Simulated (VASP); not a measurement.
A run of VASP 6.6.1:

Contents of INCAR:

```
SYSTEM = Hf4Si4O15
PREC = Accurate
ENCUT = 520
EDIFF = 1E-6
ISMEAR = 0
SIGMA = 0.01
LREAL = .FALSE.
LASPH = .TRUE.
NELM = 120
ALGO = Normal
ISIF = 2
LWAVE = .FALSE.
LCHARG = .TRUE.
GGA = PE
LELF = .TRUE.
LVHAR = .TRUE.
NELECT = 144.0
NBANDS = 90
GGA_COMPAT = .FALSE.
```

KPOINTS

```
Automatic mesh
0
Gamma
  1 1 1
  0.25 0.25 0.25
```

POSCAR

```
Hf4Si4O15
1.0
    6.6465279248      0.0000000000      0.0000000000
    0.0000000000      6.6465279248      0.0000000000
    0.0000000000      0.0000000000      6.0147349639
Hf Si O
4 4 15
Direct
    0.0078189794     -0.0013590090      0.0001178612
    0.5183476262      0.4999863797      0.4915987583
   -0.0026710398      0.4986543869      0.2384652046
    0.5048460518     -0.0009121305      0.7491449488
   -0.0867186080      0.4982766748      0.7935793158
    0.5072810148     -0.0002150990      0.2485506864
    0.0074756983     -0.0011309150      0.5010557971
    0.4835130135      0.4993310823     -0.0007817011
    0.0139963140      0.8083855312      0.3227923438
    0.4939997409      0.3215373111      0.8088460167
    0.6925862807     -0.0002608216      0.0676321710
    0.3226390914      0.0006224332      0.0669759653
    0.8322021751      0.5009981042      0.5483034386
    0.0138533037      0.1909134228      0.3248274951
    0.4894149136      0.6773811544      0.8091221509
    0.3121006314      0.4988970709      0.2013866148
    0.8207311091     -0.0017128234      0.6798006214
   -0.0044968500      0.6839210855      0.9276268696
    0.5059152356      0.1868927394      0.4295137301
   -0.0026663219      0.3131278424      0.9267716649
    0.5065451813      0.8115002529      0.4282467773
    0.1887433097     -0.0020862214      0.6856747509
    0.6850917410      0.4989228167      0.1610566798
```

Potentials or basis: VASP PAW PBE potentials, release 64 (Hf_pv, Si, O).

Launch:

```console
$ cat potpaw_PBE.64/Hf_pv/POTCAR potpaw_PBE.64/Si/POTCAR potpaw_PBE.64/O/POTCAR > POTCAR
$ mpirun -np 1 vasp_std > vasp.out
```

Hardware: 1 thread of Intel(R) Xeon(R) Processor (Emerald Rapids) (shared host).

**Question.** How long does it take, and how much memory?

**Answer.** Wall time 3.5 min on 1 thread of Intel(R) Xeon(R) Processor (Emerald Rapids), with other jobs on the host, peak memory 0.37 GiB. Counts: scf iterations 17, k points 4.
